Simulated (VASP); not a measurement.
# CsPbBr3 (Pnma) in VASP: electric field gradients with PBE

Aim: the electric field gradients of CsPbBr3 with PBE.

All numbers are computed with VASP 6.6.1; they aren't measurements. Logs are shortened: lines on timing, memory, paths and dates and some standing lists are left out, and cuts for length are marked.

### 1 The cell of the first run

Symmetry: Pnma, No. 62, orthorhombic system. The conventional cell has a = 8.255 Å, b = 11.759 Å, c = 8.207 Å, α = 90.00°, β = 90.00°, γ = 90.00°. Cs (site symmetry m) has 12 Br at 3.65 to 4.88 Å and 8 Pb at 4.88 to 5.26 Å within 5.3 Å. Pb (site symmetry -1) has 6 Br at 2.96 to 2.98 Å within 3.9 Å. Within 3.9 Å of Br (site symmetry m) lie 2 Pb at 2.96 Å and 2 Cs at 3.82 to 3.87 Å. Within 4.3 Å of Br (site symmetry 1) lie 2 Pb at 2.96 to 2.98 Å and 3 Cs at 3.65 to 4.15 Å and 8 Br at 4.18 to 4.23 Å.

### 2 Electric field gradients, PBE

File INCAR:

```
SYSTEM = CsPbBr3
  ALGO = Normal
  EDIFF = 1E-8
  ENCUT = 520
  GGA = PE
  ISIF = 2
  ISMEAR = -1
  KPAR = 4
  LASPH = .TRUE.
  LCHARG = .FALSE.
  LEFG = .TRUE.
  LREAL = Auto
  LWAVE = .FALSE.
  NBANDS = 104
  NELM = 80
  PREC = Accurate
  SIGMA = 0.02
```

File KPOINTS:

```
k-points
0
G
  4 3 4
  0 0 0
```

File POSCAR:

```
CsPbBr3
1.0
    8.2550000000      0.0000000000      0.0000000000
    0.0000000000     11.7590000000      0.0000000000
    0.0000000000      0.0000000000      8.2070000000
Cs Pb Br
4 4 12
Direct
    0.9710000000      0.2500000000      0.9900000000
    0.0290000000      0.7500000000      0.0100000000
    0.5290000000      0.7500000000      0.4900000000
    0.4710000000      0.2500000000      0.5100000000
    0.0000000000      0.0000000000      0.5000000000
    0.0000000000      0.5000000000      0.5000000000
    0.5000000000      0.0000000000      0.0000000000
    0.5000000000      0.5000000000      0.0000000000
    0.5050000000      0.2500000000      0.0460000000
    0.4950000000      0.7500000000      0.9540000000
    0.9950000000      0.7500000000      0.5460000000
    0.0050000000      0.2500000000      0.4540000000
    0.2050000000      0.0250000000      0.7930000000
    0.7950000000      0.5250000000      0.2070000000
    0.2950000000      0.9750000000      0.2930000000
    0.7050000000      0.4750000000      0.7070000000
    0.7950000000      0.9750000000      0.2070000000
    0.2050000000      0.4750000000      0.7930000000
    0.7050000000      0.0250000000      0.7070000000
    0.2950000000      0.5250000000      0.2930000000
```

Potentials or basis: VASP PAW PBE potentials, release 64 (Cs_sv, Pb_d, Br).

The run is started by

```console
> cat potpaw_PBE.64/Cs_sv/POTCAR potpaw_PBE.64/Pb_d/POTCAR potpaw_PBE.64/Br/POTCAR > POTCAR
> mpirun -np 4 vasp_std > vasp.out
```

OUTCAR:

```text
SYSTEM = CsPbBr3
   EDIFF = 1E-8
   ENCUT = 520
   GGA = PE
   ISIF = 2
   ISMEAR = -1
   LASPH = .TRUE.
   LREAL = Auto
   NELM = 80
   PREC = Accurate

 ion  position               nearest neighbor table
   1  0.971  0.250  0.990-
   2  0.029  0.750  0.010-
   3  0.529  0.750  0.490-
   4  0.471  0.250  0.510-
   5  0.000  0.000  0.500-  13 2.96  17 2.96  11 2.96  12 2.96  15 2.98  19 2.98
   6  0.000  0.500  0.500-  14 2.96  18 2.96  11 2.96  12 2.96  16 2.98  20 2.98
   7  0.500  0.000  0.000-  15 2.96  19 2.96   9 2.96  10 2.96  17 2.98  13 2.98
   8  0.500  0.500  0.000-  16 2.96  20 2.96   9 2.96  10 2.96  18 2.98  14 2.98
   9  0.505  0.250  0.046-   7 2.96   8 2.96
  10  0.495  0.750  0.954-   7 2.96   8 2.96
  11  0.995  0.750  0.546-   5 2.96   6 2.96
  12  0.005  0.250  0.454-   5 2.96   6 2.96
  13  0.205  0.025  0.793-   5 2.96   7 2.98
  14  0.795  0.525  0.207-   6 2.96   8 2.98
  15  0.295  0.975  0.293-   7 2.96   5 2.98
  16  0.705  0.475  0.707-   8 2.96   6 2.98
  17  0.795  0.975  0.207-   5 2.96   7 2.98
  18  0.205  0.475  0.793-   6 2.96   8 2.98
  19  0.705  0.025  0.707-   7 2.96   5 2.98
  20  0.295  0.525  0.293-   8 2.96   6 2.98

  LATTYP: Found a simple orthorhombic cell.
 ALAT       =     8.2070000000
 B/A-ratio  =     1.0058486658
 C/A-ratio  =     1.4328012672

  Lattice vectors:

 A1 = (   0.0000000000,   0.0000000000,   8.2070000000)
 A2 = (   8.2550000000,   0.0000000000,   0.0000000000)
 A3 = (   0.0000000000,  11.7590000000,   0.0000000000)

Analysis of symmetry for initial positions (statically):
=====================================================================
 Subroutine PRICEL returns:
 Original cell was already a primitive cell.

 Routine SETGRP: Setting up the symmetry group for a
 simple orthorhombic supercell.

 Subroutine GETGRP returns: Found  8 space group operations
 (whereof  2 operations were pure point group operations)
 out of a pool of  8 trial point group operations.

The static configuration has the point symmetry S_2 .
 The point group associated with its full space group is D_2h.

Analysis of symmetry for dynamics (positions and initial velocities):
[... 2048 lines left out ...]
    100       6.1775      0.00000
 [bands above 100 left out]

------------------------ aborting loop because EDIFF is reached ----------------------------------------

  FORCE on cell =-STRESS in cart. coord.  units (eV):
  Direction    XX          YY          ZZ          XY          YZ          ZX
  --------------------------------------------------------------------------------------
  -------------------------------------------------------------------------------------
  Total        6.1622104      7.0307560      6.6668529      0.0000000      0.0000000     -0.0000000
  in kB       12.3929645     14.1397167     13.4078627      0.0000000      0.0000000     -0.0000000
  external PRESSURE =      13.3135146 kB  Pullay stress =       0.0000000 kB

 VOLUME and BASIS-vectors are now :
 -----------------------------------------------------------------------------
  energy-cutoff  :      520.00
  volume of cell :      796.66
      direct lattice vectors                 reciprocal lattice vectors
     8.255000000  0.000000000  0.000000000     0.121138704  0.000000000  0.000000000
     0.000000000 11.759000000  0.000000000     0.000000000  0.085041245  0.000000000
     0.000000000  0.000000000  8.207000000     0.000000000  0.000000000  0.121847204

 POSITION                                       TOTAL-FORCE (eV/Angst)
 -----------------------------------------------------------------------------------
      8.01560      2.93975      8.12493        -0.065592      0.000000      0.043691
      0.23940      8.81925      0.08207         0.065592      0.000000     -0.043691
      4.36690      8.81925      4.02143         0.065592      0.000000      0.043691
      3.88810      2.93975      4.18557        -0.065592      0.000000     -0.043691
      0.00000      0.00000      4.10350         0.000000      0.000000      0.000000
      0.00000      5.87950      4.10350         0.000000      0.000000      0.000000
[... 12 lines left out ...]
      5.81977      0.29397      5.80235         0.018230      0.020835     -0.100269
      2.43523      6.17347      2.40465        -0.018230      0.020835      0.100269
 -----------------------------------------------------------------------------------
    total drift:                                0.000000      0.000000     -0.000000

  FREE ENERGIE OF THE ION-ELECTRON SYSTEM (eV)
  ---------------------------------------------------
  free  energy   TOTEN  =       -63.6620005429 eV

  energy  without entropy=      -63.6620005429  energy(sigma->0) =      -63.66200054

 Electric field gradients (V/A^2)
---------------------------------------------------------------------
 ion       V_xx      V_yy      V_zz      V_xy      V_xz      V_yz
---------------------------------------------------------------------
   1       6.481   -12.802     6.321    -0.000    24.039    -0.000
   2       6.481   -12.802     6.321    -0.000    24.039    -0.000
   3       6.481   -12.802     6.321    -0.000   -24.039     0.000
   4       6.481   -12.802     6.321    -0.000   -24.039     0.000
   5       8.029    -2.675    -5.354    -1.365   -16.786    -3.368
   6       8.029    -2.675    -5.354     1.365   -16.786     3.368
[... 12 lines left out ...]
  19      47.721   -95.631    47.909    -2.360  -143.768     2.078
  20      47.721   -95.631    47.909     2.360  -143.768    -2.078
---------------------------------------------------------------------

 Electric field gradients after diagonalization (V/A^2)
 (convention: |V_zz| > |V_xx| > |V_yy|)
----------------------------------------------------------------------
 ion       V_xx      V_yy      V_zz     asymmetry (V_yy - V_xx)/ V_zz
----------------------------------------------------------------------
   1     -17.638   -12.802    30.440       0.159
   2     -17.638   -12.802    30.440       0.159
   3     -17.638   -12.802    30.440       0.159
   4     -17.638   -12.802    30.440       0.159
   5     -17.581    -1.854    19.435       0.809
   6     -17.581    -1.854    19.435       0.809
[... 12 lines left out ...]
  19     -96.056   -95.562   191.618       0.003
  20     -96.056   -95.562   191.618       0.003
----------------------------------------------------------------------

           NMR quadrupolar parameters

 Cq : quadrupolar parameter    Cq=e*Q*V_zz/h
 eta: asymmetry parameters     (V_yy - V_xx)/ V_zz
 Q  : nuclear electric quadrupole moment in mb (millibarn)
----------------------------------------------------------------------
 ion       Cq(MHz)       eta       Q (mb)
----------------------------------------------------------------------
   1       0.074       0.159       1.000
   2       0.074       0.159       1.000
   3       0.074       0.159       1.000
   4       0.074       0.159       1.000
   5       0.047       0.809       1.000
   6       0.047       0.809       1.000
[... 12 lines left out ...]
  19       0.463       0.003       1.000
  20       0.463       0.003       1.000
----------------------------------------------------------------------
```

stdout:

```text
POSCAR found type information on POSCAR CsPbBr
 POSCAR found :  3 types and      20 ions
 scaLAPACK will be used
 LDA part: xc-table for (Slater+PW92), standard interpolation
 POSCAR, INCAR and KPOINTS ok, starting setup
 FFT: planning ... GRIDC
 FFT: planning ... GRID_SOFT
 FFT: planning ... GRID
 WAVECAR not read
 entering main loop
ion   1

ion   2

ion   3

ion   4

ion   5
     0.0000688    -0.0256394     0.0185886     0.0270994     0.0622286    -0.0021893
     0.0000947    -0.0256394     0.0185886     0.0270994     0.0622286    -0.0021893
     0.0001304    -0.0256394     0.0185886     0.0270994     0.0622286    -0.0021893
     0.0001796    -0.0256394     0.0185886     0.0270994     0.0622286    -0.0021893
[... 113 lines left out ...]
ion  19
     0.0000501     0.0152166    -0.0459212    -0.6579382     2.2577901    -1.1378159
     0.0000689     0.0152166    -0.0459212    -0.6579382     2.2577901    -1.1378159
     0.0000949     0.0152166    -0.0459212    -0.6579382     2.2577901    -1.1378159
     0.0001307     0.0152166    -0.0459212    -0.6579382     2.2577900    -1.1378159

     0.0000501     2.1219772    -1.9286534   -37.8822942   131.2503272   -65.4478597
     0.0000689     2.1219228    -1.9286035   -37.8812927   131.2468620   -65.4461302
     0.0000949     2.1218350    -1.9285227   -37.8796722   131.2412555   -65.4433317
     0.0001307     2.1216939    -1.9283925   -37.8770628   131.2322286   -65.4388256
```

Wall time 11 min (4 MPI ranks of AMD EPYC 7R13 (Zen 3), shared host); peak memory 1.3 GiB.

Results:

```
Free energy                             : -63.6620 eV
Pressure                                : 1.3 GPa
Largest force                           : 0.104 eV/Å
Band gap on the k mesh                  : 1.83 eV
Largest electric field gradient by atom : Cs +30.4; Pb +19.4; Br +197.7, +191.6 (each value once) V/Å²
```

Forces in eV/Å, atoms in the order of the input:
```
Cs  -0.066  0.000  0.044
Cs   0.066  0.000 -0.044
Cs   0.066  0.000  0.044
Cs  -0.066  0.000 -0.044
Pb   0.000  0.000  0.000
Pb   0.000  0.000  0.000
Pb   0.000  0.000  0.000
Pb   0.000  0.000  0.000
Br   0.013  0.000  0.078
Br  -0.013  0.000 -0.078
Br  -0.013  0.000  0.078
Br   0.013  0.000 -0.078
Br   0.018  0.021  0.100
Br  -0.018  0.021 -0.100
Br  -0.018 -0.021  0.100
Br   0.018 -0.021 -0.100
Br  -0.018 -0.021 -0.100
Br   0.018 -0.021  0.100
Br   0.018  0.021 -0.100
Br  -0.018  0.021  0.100
```

Levels at points of the mesh, in eV from the valence-band top:
```tsv
k point	band 86	band 87	band 88	band 89	band 90	band 91
(0.00, 0.00, 0.00)	-1.19	-0.66	0.00	1.83	1.84	1.92
(0.50, 0.00, 0.00)	-1.47	-0.93	-0.93	2.26	2.26	3.54
(0.00, 0.00, 0.50)	-1.54	-0.95	-0.95	2.26	2.26	3.49
(0.50, 0.00, 0.50)	-1.28	-0.65	-0.65	2.26	2.26	2.32
```

Electric field gradients, principal values (V/Å²):
```tsv
atom	least	middle	greatest (by size)
1 Cs	-12.802	-17.638	30.440
2 Cs	-12.802	-17.638	30.440
3 Cs	-12.802	-17.638	30.440
4 Cs	-12.802	-17.638	30.440
5 Pb	-1.854	-17.581	19.435
6 Pb	-1.854	-17.581	19.435
7 Pb	-1.854	-17.581	19.435
8 Pb	-1.854	-17.581	19.435
9 Br	-95.351	-102.339	197.691
10 Br	-95.351	-102.339	197.691
11 Br	-95.351	-102.339	197.691
12 Br	-95.351	-102.339	197.691
13 Br	-95.562	-96.056	191.618
14 Br	-95.562	-96.056	191.618
15 Br	-95.562	-96.056	191.618
16 Br	-95.562	-96.056	191.618
17 Br	-95.562	-96.056	191.618
18 Br	-95.562	-96.056	191.618
19 Br	-95.562	-96.056	191.618
20 Br	-95.562	-96.056	191.618
```

Caveat: without QUAD_EFG the Cq values of the log hold for a quadrupole moment of 1 mb, not for the nuclei; spin-orbit coupling is left out, which moves the levels of the heavy elements. Expect the measured gap to be larger: semilocal functionals such as PBE lack the derivative discontinuity.
